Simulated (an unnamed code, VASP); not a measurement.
**One calculation of Ni, two programs**

```
Ni
1.0
     3.51848    3.51848    3.51848
    -3.51848   -3.51848    3.51848
     3.51848   -3.51848   -3.51848
Ni
15
Direct
  0.25000 0.00000 0.75000
  0.00000 0.50000 0.50000
  0.25000 0.25000 0.50000
  0.50000 0.00000 0.50000
  0.50000 0.75000 0.75000
  0.75000 0.50000 0.75000
  0.00000 0.00000 0.00000
  0.00000 0.75000 0.25000
  0.25000 0.50000 0.25000
  0.50000 0.25000 0.25000
  0.75000 0.00000 0.25000
  0.75000 0.75000 0.50000
  0.25000 0.75000 0.00000
  0.50000 0.50000 0.00000
  0.75000 0.25000 0.00000
```

Change from the starting cell: Ni vacancy (site a), charge +0, atoms relaxed at the host's cell.

Alike in both runs: task relaxation of the atoms; functional PBE; k mesh 5 × 5 × 5; occupations gaussian, width 0.1 eV; collinear spin.

```csv
,VASP,unnamed code
version,VASP 6.6.1,unnamed code
potentials or method,"VASP PAW PBE potentials, release 64 (Ni)","scalar-relativistic, plane waves, PAW"
plane-wave cutoff (eV),520,420
valence electrons in the cell,150,270
```

The unnamed code gave:

- gap on the k mesh at the Fermi level, each at its own relaxed structure (eV): none
- net moment per atom (μB): 0.66
- size of the moment on the site where the two differ most (μB): 0.70

Problem. Estimate VASP's values.

Solution. gap on the k mesh at the Fermi level, each at its own relaxed structure (eV): none; net moment per atom (μB): 0.64; size of the moment on the site where the two differ most (μB): 0.64.

Site moments also hang on the region over which each program counts them. A gap of «none» marks a metal or a gap that the smearing closes. VASP's potentials hold 150 valence electrons a cell and the unnamed code's 270, so a difference there can come from the potentials and not from the codes.

Cost of the runs:

|  | VASP | unnamed code |
| --- | --- | --- |
| wall time | not given | 152 s |
| run on | 1 MPI rank | 4 threads |
| processor | AMD EPYC 7R13 (Zen 3) | AMD EPYC (Zen 3) |
| GPUs | 1 NVIDIA H100 GPU | none |
| launch command | `mpirun -np 1 vasp_std > vasp.out` | `dft run input.yaml --threads 4 --pin off --max-ram 8192MiB --backend cpu --events-out ev --progress --plain --runs-dir out` |

Each run was timed once on a shared host, so it is rough. The unnamed code's time covers its whole relaxation, of 3 steps. The unnamed code was a development build.
